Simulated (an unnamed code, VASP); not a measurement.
## Se: VASP beside the unnamed code

Contents of INCAR:

```
SYSTEM = Se
PREC = Accurate ; ENCUT = 520
EDIFF = 1E-6 ; ISMEAR = 0
SIGMA = 0.03 ; LREAL = .FALSE.
LASPH = .TRUE. ; NELM = 100
ALGO = Normal ; ISIF = 2
LWAVE = .FALSE. ; LCHARG = .TRUE.
GGA = PS ; IVDW = 12
LELF = .TRUE. ; LVHAR = .TRUE.
NBANDS = 16
```

The input KPOINTS:

```
regular mesh
0
G
  12 12 8
  0 0 0
```

File POSCAR:

```
Se
1.0
    3.7790133807      0.0000000000      0.0000000000
   -1.8895066903      3.2727215889      0.0000000000
    0.0000000000      0.0000000000      4.9988442939
Se
3
Direct
    0.2610773134      0.0000000000      0.3333333333
    0.0000000000      0.2610773134      0.6666666667
    0.7389226866      0.7389226866      0.0000000000
```

Input for the unnamed code:

```yaml
crystal:
  lattice:
    - [3.7790133807, 0.0, 0.0]
    - [-1.8895066903, 3.2727215889, 0.0]
    - [0.0, 0.0, 4.9988442939]
  atoms:
    - { symbol: Se, position: [0.2610773134, 0.0, 0.3333333333] }
    - { symbol: Se, position: [0.0, 0.2610773134, 0.6666666667] }
    - { symbol: Se, position: [0.7389226866, 0.7389226866, 0.0] }
basis:
  ecutwfc: 420
kpoints:
  mp_grid: { grid: [12, 12, 8] }
hamiltonian:
  xc: pbesol
  dispersion: d3bj
scf:
  occupations: { method: gaussian, width: 0.03 }
output:
  forces: true
  stress: true
  eigenvalues: true
```

Alike in both runs: task single point; functional PBEsol; dispersion D3(BJ); k mesh 12 × 12 × 8; occupations gaussian, width 0.03 eV; no spin polarisation.

|  | VASP | unnamed code |
| --- | --- | --- |
| version | VASP 6.6.1 | unnamed code |
| potentials or method | VASP PAW PBE potentials, release 64 (Se) | scalar-relativistic, plane waves, PAW |
| plane-wave cutoff (eV) | 520 | 420 |
| valence electrons in the cell | 18 | 48 |

|  | VASP | unnamed code | unnamed code less VASP |
| --- | --- | --- | --- |
| gap on the k mesh at the Fermi level (eV) | 0.22 | 0.23 | +0.011 |
| least direct gap on the mesh (eV) | 0.22 | 0.23 | +0.011 |
| pressure (GPa) | 8.1 | 7.8 | -0.31 |
| traceless stress, the component that is largest in VASP (GPa) | 2.45 | 2.32 | -0.124 |
| rms of the force components (eV/Å) | 0.339 | 0.316 | -0.0234 |

VASP's potentials were made for PBE, not for PBEsol. Atom by atom the forces differ by 0.023 eV/Å (rms over components). VASP's potentials hold 18 valence electrons a cell and the unnamed code's 48, so a difference there can come from the potentials and not from the codes.

Run times:

|  | VASP | unnamed code |
| --- | --- | --- |
| wall time | not given | 8.1 s |
| run on | 1 core | 1 thread |
| processor | AMD EPYC 9R45 (Zen 5) | Intel Xeon 6975P-C (Granite Rapids) |
| launch command | `mpirun -np 1 vasp_std > vasp.out` | `dft run input.yaml --threads 1 --pin off --max-ram 2048MiB --backend cpu --events-out ev --progress --plain --runs-dir out` |

Each run was timed once on a shared host, so it is rough. A run may also have computed things that aren't shown. The unnamed code was a development build. These times show the scale of the cost.
